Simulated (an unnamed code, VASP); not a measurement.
## Two plane-wave programs on ZnSb2C

The input POSCAR:

```
ZnSb2C
1.0
    3.8273790815      0.0000000000      0.0000000000
    0.0000000000      3.8273790815      0.0000000000
    0.0000000000      0.0000000000      5.9708967051
Zn Sb C
1 2 1
Direct
    0.0000000000      0.0000000000      0.0000000000
    0.0000000000      0.5000000000      0.2909733445
    0.5000000000      0.0000000000      0.7090266555
    0.5000000000      0.5000000000      0.5000000000
```

File INCAR.step1:

```
ALGO = Normal
EDIFF = 1E-5
ENCUT = 520
GGA = PE
ISIF = 2
ISMEAR = -1
LASPH = T
LREAL = F
LWAVE = T
NBANDS = 21
NELM = 60
PREC = Accurate
SIGMA = 0.02
```

INCAR.step2

```
AEXX = 0.35
ALGO = Normal
EDIFF = 1E-6
ENCUT = 520
GGA = PE
HFSCREEN = 0.2078
ISIF = 2
ISMEAR = -1
ISTART = 1
LASPH = T
LCHARG = T
LELF = T
LHFCALC = T
LREAL = F
LVHAR = T
LWAVE = F
NBANDS = 21
NELM = 60
PREC = Accurate
PRECFOCK = Normal
SIGMA = 0.02
```

File KPOINTS:

```
k-points
0
Gamma
  4 4 2
```

Input for the unnamed code:

```yaml
crystal:
  lattice:
    - [3.8273790815, 0.0, 0.0]
    - [0.0, 3.8273790815, 0.0]
    - [0.0, 0.0, 5.9708967051]
  atoms:
    - { symbol: Zn, position: [0.0, 0.0, 0.0] }
    - { symbol: Sb, position: [0.0, 0.5, 0.2909733445] }
    - { symbol: C, position: [0.5, 0.5, 0.5] }
    - { symbol: Sb, position: [0.5, 0.0, 0.7090266555] }
kpoints:
  mp_grid: { grid: [4, 4, 2] }
hamiltonian:
  xc:
    exchange: pbe
    correlation: pbe
    exx: { coeff: 0.35, omega: 0.2078 }
scf:
  occupations: { method: fermi_dirac, width: 0.02 }
  n_extra_bands: 5
output:
  forces: true
  stress: true
  eigenvalues: true
```

Alike in both runs: task single point; functional PBE-based screened hybrid with a share of 0.35 of exact exchange and HFSCREEN = 0.2078; k mesh 4 × 4 × 2; occupations fermi-dirac, width 0.02 eV; no spin polarisation.

|  | VASP | unnamed code |
| --- | --- | --- |
| version | VASP 6.6.1 | unnamed code |
| potentials or method | VASP PAW PBE potentials, release 64 (Zn, Sb, C) | plane waves |
| plane-wave cutoff (eV) | 520 | 420 |
| valence electrons in the cell | 26 | 46 |

|  | VASP | unnamed code | unnamed code less VASP |
| --- | --- | --- | --- |
| pressure (GPa) | -3.0 | -1.7 | +1.28 |
| rms of the force components (eV/Å) | 0.164 | 0.167 | +0.0025 |

VASP's potentials were made for PBE, not for PBE-based screened hybrid. VASP's potentials hold 26 valence electrons a cell and the unnamed code's 46, so a difference there can come from the potentials and not from the codes. The unnamed code's warnings: filled band counts differ across k points, stress exchange threshold loose, stress scf threshold loose.

The k mesh is coarse, so the values compare programs but aren't converged. Spin-orbit coupling is off throughout.

Run times:

- unnamed code: 120 s of wall time on 4 threads of an Arm Neoverse N1, started by `dft run input.yaml --threads 4 --pin off --max-ram 3686MiB --backend cpu --events-out ev --progress --plain --runs-dir out`.

Each run was timed once on a shared host, so it is rough. A time includes anything else that the run computed. The unnamed code was a development build. These times show the scale of the cost.
